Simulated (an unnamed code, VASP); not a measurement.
## One calculation of SnSe2, two programs

The input POSCAR:

```
SnSe2
1.0
    3.8246790722      0.0000000000      0.0000000000
   -1.9123395361      3.3122692379      0.0000000000
    0.0000000000      0.0000000000     32.3760079985
Se Sn
2 1
Direct
    0.6666666667      0.3333333333      0.4505636622
    0.3333333333      0.6666666667      0.5494363378
    0.0000000000      0.0000000000      0.5000000000
```

The input INCAR.step1:

```
  ALGO = Normal
  DIPOL = 0.5 0.5 0.500
  EDIFF = 1E-5
  ENCUT = 520
  GGA = PE
  IDIPOL = 3
  ISIF = 2
  ISMEAR = 0
  LASPH = T
  LCHARG = F
  LDIPOL = T
  LREAL = F
  LWAVE = T
  NBANDS = 20
  NELM = 100
  PREC = Accurate
  SIGMA = 0.02
```

The input INCAR.step2:

```
  ALGO = Normal
  DIPOL = 0.5 0.5 0.500
  EDIFF = 1E-6
  ENCUT = 520
  GGA = PE
  HFSCREEN = 0.2079
  IDIPOL = 3
  ISIF = 2
  ISMEAR = 0
  ISTART = 1
  IVDW = 12
  LASPH = T
  LCHARG = F
  LDIPOL = T
  LHFCALC = T
  LREAL = F
  LWAVE = F
  NBANDS = 20
  NELM = 100
  PREC = Accurate
  PRECFOCK = Normal
  SIGMA = 0.02
  VDW_A1 = 0.383
  VDW_A2 = 5.685
  VDW_S6 = 1.0
  VDW_S8 = 2.31
```

Contents of KPOINTS:

```
k-points
0
Gamma
  6 6 1
```

Input for the unnamed code:

```yaml
crystal:
  lattice:
    - [3.8246790722, 0.0, 0.0]
    - [-1.9123395361, 3.3122692379, 0.0]
    - [0.0, 0.0, 32.3760079985]
  atoms:
    - { symbol: Se, position: [0.6666666667, 0.3333333333, 0.4505636622] }
    - { symbol: Sn, position: [0.0, 0.0, 0.5] }
    - { symbol: Se, position: [0.3333333333, 0.6666666667, 0.5494363378] }
  periodic: [true, true, false]
basis:
  ecutwfc: 420
kpoints:
  mp_grid: { grid: [6, 6, 1] }
  band_path:
    path:
      - [0, 0, 0]
      - [0.5, 0, 0]
      - [0.3333333333333, 0.3333333333333, 0]
      - [0, 0, 0]
    npoints: 3
hamiltonian:
  xc: hse06
  dispersion: d3bj
scf:
  occupations: { method: gaussian, width: 0.02 }
output:
  forces: true
  stress: true
  eigenvalues: true
  populations: true
  write_density: true
  write_potential: true
  elf: true
  volumetric_format: npy
```

Alike in both runs: task single point; functional HSE06; dispersion D3(BJ); k mesh 6 × 6 × 1; occupations gaussian, width 0.02 eV; no spin polarisation.

|  | VASP | unnamed code |
| --- | --- | --- |
| version | VASP 6.6.1 | unnamed code |
| potentials or method | VASP PAW PBE potentials, release 64 (Se, Sn_d) | scalar-relativistic, plane waves, PAW |
| plane-wave cutoff (eV) | 520 | 420 |
| valence electrons in the cell | 26 | 46 |

```tsv
	VASP	unnamed code	unnamed code less VASP
gap on the k mesh at the Fermi level (eV)	1.42	1.41	-0.009
least direct gap on the mesh (eV)	1.79	1.79	-0.007
rms of the force components (eV/Å)	0.232	0.225	-0.0073
```

VASP's potentials hold 26 valence electrons a cell and the unnamed code's 46, so a difference there can come from the potentials and not from the codes. The unnamed code's warnings: stress exchange threshold loose, stress scf threshold loose.

Run times:

|  | unnamed code | VASP |
| --- | --- | --- |
| wall time | 6.9 min | not given |
| run on | 2 threads | 1 core |
| processor | Arm Neoverse V1 | virtual AMD Turin |
| launch command | `dft run input.yaml --threads 2 --pin off --max-ram 5120MiB --backend cpu --events-out ev --progress --plain --runs-dir out` | `mpirun -np 1 vasp_std > vasp.out` |

Each time is that of a single run on a shared host, so it is rough. A run may also have computed things that aren't shown. The unnamed code was a development build. These times show the scale of the cost.
